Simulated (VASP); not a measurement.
# HCl4 (Im-3m) in VASP: single point with PBE+D3(BJ)

Aim: the single point of HCl4 with PBE+D3(BJ).

Program: VASP 6.6.1. These are calculated values, not measurements. Logs are shortened: lines on timing, memory, paths and dates and some standing lists are left out, and cuts for length are marked.

## (1) The cell of the first run

It takes space group Im-3m (No. 229, cubic). The conventional cell has a = 5.755 Å, b = 5.755 Å, c = 5.755 Å, α = 90.00°, β = 90.00°, γ = 90.00°. Within 3.3 Å of H (site symmetry m-3m) lie 8 Cl at 2.49 Å. Cl (site symmetry -3m) has 2 H at 2.49 Å and 6 Cl at 2.88 Å within 3.3 Å.

The cell was generated, and may not be a known phase.

## (2) Single point, PBE+D3(BJ)

Contents of INCAR:

```
SYSTEM = HCl4
ALGO = Normal
EDIFF = 1E-6
ENCUT = 500
GGA = PE
GGA_COMPAT = .FALSE.
ISIF = 2
ISMEAR = 0
IVDW = 12
LASPH = .TRUE.
LCHARG = .TRUE.
LELF = .TRUE.
LREAL = .FALSE.
LVHAR = .TRUE.
LWAVE = .FALSE.
NBANDS = 22
NELM = 120
PREC = Accurate
SIGMA = 0.1
```

Contents of KPOINTS:

```
k-points
0
G
  4 4 4
  0 0 0
```

Contents of POSCAR:

```
HCl4
1.0
   -2.8775894070      2.8775894070      2.8775894070
    2.8775894070     -2.8775894070      2.8775894070
    2.8775894070      2.8775894070     -2.8775894070
H Cl
1 4
Direct
    0.0000000000      0.0000000000      0.0000000000
    0.0000000000      0.0000000000      0.5000000000
    0.5000000000      0.0000000000      0.0000000000
    0.0000000000      0.5000000000      0.0000000000
    0.5000000000      0.5000000000      0.5000000000
```

Potentials or basis: VASP PAW PBE potentials, release 64 (H, Cl).

Run with:

```bash
$ cat potpaw_PBE.64/H/POTCAR potpaw_PBE.64/Cl/POTCAR > POTCAR
$ mpirun -np 1 vasp_std > vasp.out
```

OUTCAR:

```text
SYSTEM = HCl4
   EDIFF = 1E-6
   ENCUT = 500
   GGA = PE
   ISIF = 2
   ISMEAR = 0
   IVDW = 12
   LASPH = .TRUE.
   LREAL = .FALSE.
   NELM = 120
   PREC = Accurate
 IVDW          = 12

 ion  position               nearest neighbor table
   1  0.000  0.000  0.000-
   2  0.000  0.000  0.500-
   3  0.500  0.000  0.000-
   4  0.000  0.500  0.000-
   5  0.500  0.500  0.500-

  LATTYP: Found a body centered cubic cell.
 ALAT       =     5.7551788140

  Lattice vectors:

 A1 = (  -2.8775894070,   2.8775894070,   2.8775894070)
 A2 = (   2.8775894070,  -2.8775894070,   2.8775894070)
 A3 = (   2.8775894070,   2.8775894070,  -2.8775894070)

Analysis of symmetry for initial positions (statically):
=====================================================================
 Subroutine PRICEL returns:
 Original cell was already a primitive cell.

 Routine SETGRP: Setting up the symmetry group for a
 body centered cubic supercell.

 Subroutine GETGRP returns: Found 48 space group operations
 (whereof 48 operations were pure point group operations)
 out of a pool of 48 trial point group operations.

The static configuration has the point symmetry O_h .

Analysis of symmetry for dynamics (positions and initial velocities):
=====================================================================
 Subroutine PRICEL returns:
 Original cell was already a primitive cell.

 Routine SETGRP: Setting up the symmetry group for a
 body centered cubic supercell.

 Subroutine GETGRP returns: Found 48 space group operations
 (whereof 48 operations were pure point group operations)
 out of a pool of 48 trial point group operations.

The dynamic configuration has the point symmetry O_h .

 Subroutine INISYM returns: Found 48 space group operations
 (whereof 48 operations are pure point group operations),
 and found     1 'primitive' translations

----------------------------------------------------------------------------------------

                                     Primitive cell

  volume of cell :      95.3118

  direct lattice vectors                    reciprocal lattice vectors
    -2.877589407  2.877589407  2.877589407     0.000000000  0.173756547  0.173756547
     2.877589407 -2.877589407  2.877589407     0.173756547  0.000000000  0.173756547
     2.877589407  2.877589407 -2.877589407     0.173756547  0.173756547  0.000000000

  length of vectors
     4.984131056  4.984131056  4.984131056     0.245728866  0.245728866  0.245728866

  position of ions in fractional coordinates (direct lattice)
     0.000000000  0.000000000  0.000000000
     0.000000000  0.000000000  0.500000000
     0.500000000  0.000000000  0.000000000
     0.000000000  0.500000000  0.000000000
     0.500000000  0.500000000  0.500000000

  ion indices of the primitive-cell ions
   primitive index   ion index
                 1           1
                 2           2
                 3           3
                 4           4
                 5           5

----------------------------------------------------------------------------------------

 KPOINTS: k-points

Automatic generation of k-mesh.
 Grid dimensions read from file:
 generate k-points for:    4    4    4

 Generating k-lattice:

  Cartesian coordinates                     Fractional coordinates (reciprocal lattice)
     0.000000000  0.043439137  0.043439137     0.250000000  0.000000000  0.000000000
     0.043439137  0.000000000  0.043439137     0.000000000  0.250000000  0.000000000
     0.043439137  0.043439137  0.000000000     0.000000000  0.000000000  0.250000000

  Length of vectors
     0.061432216  0.061432216  0.061432216

  Shift w.r.t. Gamma in fractional coordinates (k-lattice)
     0.000000000  0.000000000  0.000000000

 Subroutine IBZKPT returns following result:
 ===========================================

 Found      8 irreducible k-points:

 Following reciprocal coordinates:
            Coordinates               Weight
  0.000000  0.000000  0.000000      1.000000
  0.250000  0.000000  0.000000     12.000000
  0.500000  0.000000  0.000000      6.000000
  0.250000  0.250000  0.000000     24.000000
  0.250000  0.250000  0.250000      2.000000
 -0.250000  0.250000  0.250000      6.000000
  0.500000  0.500000  0.250000     12.000000
  0.500000  0.500000  0.500000      1.000000
   k-points           NKPTS =      8   k-points in BZ     NKDIM =      8   number of bands    NBANDS=     22
   number of dos      NEDOS =    301   number of ions     NIONS =      5
   total plane-waves  NPLWV =  46656
   dimension x,y,z NGX =    36 NGY =   36 NGZ =   36
   dimension x,y,z NGXF=    72 NGYF=   72 NGZF=   72
   ions per type =               1   4
   NGX,Y,Z   is equivalent  to a cutoff of  12.01, 12.01, 12.01 a.u.
   NGXF,Y,Z  is equivalent  to a cutoff of  24.02, 24.02, 24.02 a.u.
 SYSTEM =  HCl4
   PREC   = accura    normal or accurate (medium, high low for compatibility)
   ISTART =      0    job   : 0-new  1-cont  2-samecut
   ICHARG =      2    charge: 1-file 2-atom 10-const
   ISPIN  =      1    spin polarized calculation?
   LNONCOLLINEAR =      F non collinear calculations
   LSORBIT =      F    spin-orbit coupling
   LASPH  =      T    aspherical Exc in radial PAW
   ENCUT  =  500.0 eV  36.75 Ry    6.06 a.u.   9.09  9.09  9.09*2*pi/ulx,y,z
   NELM   =    120;   NELMIN=  2; NELMDL= -5     # of ELM steps
   EDIFF  = 0.1E-05   stopping-criterion for ELM
   LREAL  =      F    real-space projection
   EDIFFG = 0.1E-04   stopping-criterion for IOM
   NSW    =      0    number of steps for IOM
   IBRION =     -1    ionic relax: 0-MD 1-quasi-New 2-CG
   NFREE  =      0    steps in history (QN), initial steepest desc. (CG)
   ISIF   =      2    stress and relaxation
   ISYM   =      2    0-nonsym 1-usesym 2-fastsym
   POTIM  = 0.5000    time-step for ionic-motion
   TEBEG  =    0.0;   TEEND  =   0.0 temperature during run
   PSTRESS=    0.0 pullay stress
   NELECT =      29.0000    total number of electrons
   NUPDOWN=      -1.0000    fix difference up-down
   EMIN   =  10.00;   EMAX   =-10.00  energy-range for DOS
   EFERMI =   0.00;   METHOD = LEGACY
   ISMEAR =     0;   SIGMA  =   0.10  broadening in eV -4-tet -1-fermi 0-gaus
   EFERMI_NEDOS =   21; number of points for ismear=-14 and -15
   IALGO  =     38    algorithm
   IMIX   =      4    mixing-type and parameters
     AMIX     =   0.40;   BMIX     =  1.00
     AMIX_MAG =   1.60;   BMIX_MAG =  1.00
  volume/ion in A,a.u.               =      19.06       128.64
  Fermi-wavevector in a.u.,A,eV,Ry     =   1.101096  2.080770 16.495884  1.212413
  Thomas-Fermi vector in A             =   2.237518
   LORBIT       =      0    0 simple, 1 ext, 2 COOP (PROOUT), +10 PAW based schemes
   GGA     = PE    functional components
   LHFCALC =     F    Hartree Fock is set to
   AEXX    =    0.0000 exact exchange contribution
   IVDW    =    12    specifies the selected vdW correction
   LEPSILON=     F    determine dielectric tensor
   LRPA    =     F    only Hartree local field effects (RPA)
 non-spin polarized calculation
 Gauss-broadening in eV      SIGMA  =   0.10
  energy-cutoff  :      500.00
  volume of cell :       95.31
 maximum number of plane-waves:      2491
   NGX = 19   NGY = 19   NGZ = 19

 number of electron      29.0000013 magnetization

 Free energy of the ion-electron system (eV)
  ---------------------------------------------------
  ext. energy  EPLUGINS =         0.00000000
  ---------------------------------------------------
  free energy    TOTEN  =        -6.22932933 eV

  energy without entropy =       -6.20277672  energy(sigma->0) =       -6.21605303

 E-fermi :   1.6543     XC(G=0):  -9.1003

 val. band max:        1.6478104615   @ k =   0.2500   0.0000   0.0000
 cond. band min:       1.7015087729   @ k =  -0.2500   0.2500   0.2500
 fundamental gap:      0.0536983114
 Fermi energy:         1.6542551037

 k-point     1 :       0.0000    0.0000    0.0000
  band No.  band energies     occupation
      1     -14.1364      2.00000
      2     -12.0012      2.00000
      3     -12.0012      2.00000
      4     -12.0012      2.00000
      5      -2.4772      2.00000
      6      -2.4772      2.00000
[... 14 lines left out ...]
     21      11.7250      0.00000
     22      11.7250      0.00000

 k-point     2 :       0.2500    0.0000    0.0000
  band No.  band energies     occupation
      1     -13.8606      2.00000
      2     -12.3533      2.00000
      3     -12.0577      2.00000
      4     -12.0507      2.00000
      5      -2.8922      2.00000
      6      -2.4391      2.00000
[... 14 lines left out ...]
     21      12.4221      0.00000
     22      13.1569      0.00000

 k-point     3 :       0.5000    0.0000    0.0000
  band No.  band energies     occupation
      1     -13.1701      2.00000
      2     -13.1213      2.00000
      3     -12.1125      2.00000
      4     -12.0989      2.00000
      5      -3.1662      2.00000
      6      -2.4806      2.00000
[... 14 lines left out ...]
     21      11.8383      0.00000
     22      12.5353      0.00000

 k-point     4 :       0.2500    0.2500    0.0000
  band No.  band energies     occupation
      1     -13.3659      2.00000
      2     -12.6229      2.00000
      3     -12.6053      2.00000
      4     -11.9127      2.00000
      5      -3.1723      2.00000
      6      -2.1037      2.00000
[... 14 lines left out ...]
     21      12.0731      0.00000
     22      12.7711      0.00000

 k-point     5 :       0.2500    0.2500    0.2500
  band No.  band energies     occupation
      1     -12.7287      2.00000
      2     -12.6585      2.00000
      3     -12.6585      2.00000
      4     -12.6585      2.00000
      5      -2.3577      2.00000
      6      -0.7268      2.00000
[... 14 lines left out ...]
     21      13.5015      0.00000
     22      13.5015      0.00000

 k-point     6 :      -0.2500    0.2500    0.2500
  band No.  band energies     occupation
      1     -13.6317      2.00000
      2     -12.5503      2.00000
      3     -12.5503      2.00000
      4     -11.5726      2.00000
      5      -3.7892      2.00000
      6      -2.7755      2.00000
[... 14 lines left out ...]
     21      12.3084      0.00000
     22      12.3133      0.00000

 k-point     7 :       0.5000    0.5000    0.2500
  band No.  band energies     occupation
      1     -13.0901      2.00000
      2     -13.0645      2.00000
      3     -12.7547      2.00000
      4     -11.3853      2.00000
      5      -4.1834      2.00000
      6      -2.8358      2.00000
[... 14 lines left out ...]
     21      12.3505      0.00000
     22      12.4914      0.00000

 k-point     8 :       0.5000    0.5000    0.5000
  band No.  band energies     occupation
      1     -13.0059      2.00000
      2     -13.0059      2.00000
      3     -13.0059      2.00000
      4     -11.0621      2.00000
      5      -4.8209      2.00000
      6      -3.2780      2.00000
[... 14 lines left out ...]
     21      12.7736      0.00000
     22      12.7736      0.00000

------------------------ aborting loop because EDIFF is reached ----------------------------------------

 Edisp (eV)   -0.90806

 E8    (eV) :    -0.2950

  FORCE on cell =-STRESS in cart. coord.  units (eV):
  Direction    XX          YY          ZZ          XY          YZ          ZX
  --------------------------------------------------------------------------------------
  -------------------------------------------------------------------------------------
  Total      -0.30709    -0.30709    -0.30709     0.00000     0.00000    -0.00000
  in kB      -5.16209    -5.16209    -5.16209     0.00000     0.00000    -0.00000
  external pressure =       -5.16 kB  Pullay stress =        0.00 kB

 VOLUME and BASIS-vectors are now :
 -----------------------------------------------------------------------------
  energy-cutoff  :      500.00
  volume of cell :       95.31
      direct lattice vectors                 reciprocal lattice vectors
    -2.877589407  2.877589407  2.877589407     0.000000000  0.173756547  0.173756547
     2.877589407 -2.877589407  2.877589407     0.173756547  0.000000000  0.173756547
     2.877589407  2.877589407 -2.877589407     0.173756547  0.173756547  0.000000000

 POSITION                                       TOTAL-FORCE (eV/Angst)
 -----------------------------------------------------------------------------------
      0.00000      0.00000      0.00000        -0.000000      0.000000     -0.000000
      1.43879      1.43879     -1.43879        -0.000000      0.000000      0.000000
     -1.43879      1.43879      1.43879        -0.000000      0.000000     -0.000000
      1.43879     -1.43879      1.43879         0.000000     -0.000000     -0.000000
      1.43879      1.43879      1.43879         0.000000      0.000000      0.000000
 -----------------------------------------------------------------------------------
    total drift:                               -0.000000     -0.000000      0.000000

  FREE ENERGIE OF THE ION-ELECTRON SYSTEM (eV)
  ---------------------------------------------------
  free  energy   TOTEN  =        -7.1373939460 eV

  energy  without entropy=       -7.1108413417  energy(sigma->0) =       -7.12411764
```

Wall time 15 s (1 thread of Intel Xeon 8481C, shared host); peak memory 0.21 GiB.

What came out:

```yaml
Free_energy: -7.1374 eV
Pressure: -0.5 GPa
Band_gap_on_the_k_mesh: zero (an odd number of electrons rules out a gap without spin polarisation)
Dispersion_energy_per_atom: -0.182 eV
```

Caveat: the k points lie up to 0.39 Å⁻¹ apart, too coarse for converged energies and pressures of a metal; an odd number of electrons without spin polarisation forces a metal; a magnetic or distorted state may lie lower.

The gap in the log of VASP goes by the Fermi energy; the results here count the filled bands.